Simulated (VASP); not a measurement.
Here is a VASP 6.6.1 calculation.

Contents of INCAR:

```
  PREC = Accurate
  ENCUT = 520
  EDIFF = 1E-6
  ISMEAR = 0
  SIGMA = 0.1
  LREAL = F
  LASPH = T
  NELM = 150
  ALGO = Normal
  ISIF = 2
  LWAVE = F
  LCHARG = T
  ISPIN = 2
  MAGMOM = 0 0.29 0 0 0
  LORBIT = 11
  LMAXMIX = 4
  GGA = PE
  LELF = T
  LVHAR = T
  NBANDS = 32
```

Contents of KPOINTS:

```
regular mesh
0
Gamma
  10 10 10
```

The input POSCAR:

```
SrVO3
1.0
    3.6978856842      0.0000000000      0.0000000000
    0.0000000000      3.6978856842      0.0000000000
    0.0000000000      0.0000000000      3.6978856842
Sr V O
1 1 3
Direct
    0.5000000000      0.5000000000      0.5000000000
    0.0000000000      0.0000000000      0.0000000000
    0.5000000000      0.0000000000      0.0000000000
    0.0000000000      0.5000000000      0.0000000000
    0.0000000000      0.0000000000      0.5000000000
```

Potentials or basis: VASP PAW PBE potentials, release 64 (Sr_sv, V_sv, O).

Run with:

```console
$ cat potpaw_PBE.64/Sr_sv/POTCAR potpaw_PBE.64/V_sv/POTCAR potpaw_PBE.64/O/POTCAR > POTCAR
$ mpirun -np 1 vasp_std > vasp.out
```

(1) Estimate the site moments.

(2) Predict the pressure.

(3) Estimate the net moment.

## Answers

(1) Sr +0.00; V +0.22; O +0.00 μB.

(2) 32.0 GPa.

(3) 0.25 μB per cell.

Caveat: the cell stands under pressure; a moment this small can come from the mesh or the smearing.

The PBE single point behind this (5 atoms in its input) took 90 s of wall time on one MPI rank of AMD EPYC 9R45 (Zen 5). The host was shared with other jobs.
